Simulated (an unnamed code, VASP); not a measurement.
# Two plane-wave programs on ZnF2

```
Zn F
1.0
     4.70480    0.00000    0.00000
     0.00000    4.70480    0.00000
     0.00000    0.00000    3.13380
Zn F
2 4
Direct
  0.00000 0.00000 0.00000
  0.50000 0.50000 0.50000
  0.30240 0.30240 0.00000
  0.19760 0.80240 0.50000
  0.69760 0.69760 0.00000
  0.80240 0.19760 0.50000
```

Alike in both runs: task relaxation of cell and atoms; functional LDA; k mesh 6 × 6 × 8; occupations fermi-dirac, width 0.05 eV; no spin polarisation.

|  | VASP | unnamed code |
| --- | --- | --- |
| version | VASP 6.6.1 | unnamed code |
| potentials or method | VASP PAW LDA potentials, release 64 (Zn, F) | PAW with the unnamed code's default frozen-core files, scalar-relativistic |
| plane-wave cutoff (eV) | 600 | 420 |
| valence electrons in the cell | 52 | 52 |

|  | VASP | unnamed code | unnamed code less VASP |
| --- | --- | --- | --- |
| relaxed volume (Å³/atom) | 11.08 | 11.04 | -0.042 |
| relaxed length of the cell vector where the two differ most in proportion (Å) | 3.097 | 3.088 | -0.0094 |

LDA's correlation is that of Perdew and Zunger in VASP and of Perdew and Wang (1992) in the unnamed code.

How long it took:

|  | VASP | unnamed code |
| --- | --- | --- |
| wall time | not given | 10 s |
| run on | 1 core | 2 threads |
| processor | Intel Xeon 6975P-C (Granite Rapids) | Intel Xeon 6975P-C (Granite Rapids) |
| launch command | `mpirun -np 1 vasp_std > vasp.out` | `dft run input.yaml --threads 2 --pin off --max-ram 6144MiB --backend cpu --events-out ev --progress --plain --runs-dir out` |

Each run was timed once on a host shared with other jobs, which can slow it. The unnamed code's time covers its whole relaxation, of 8 steps. The unnamed code was a development build.
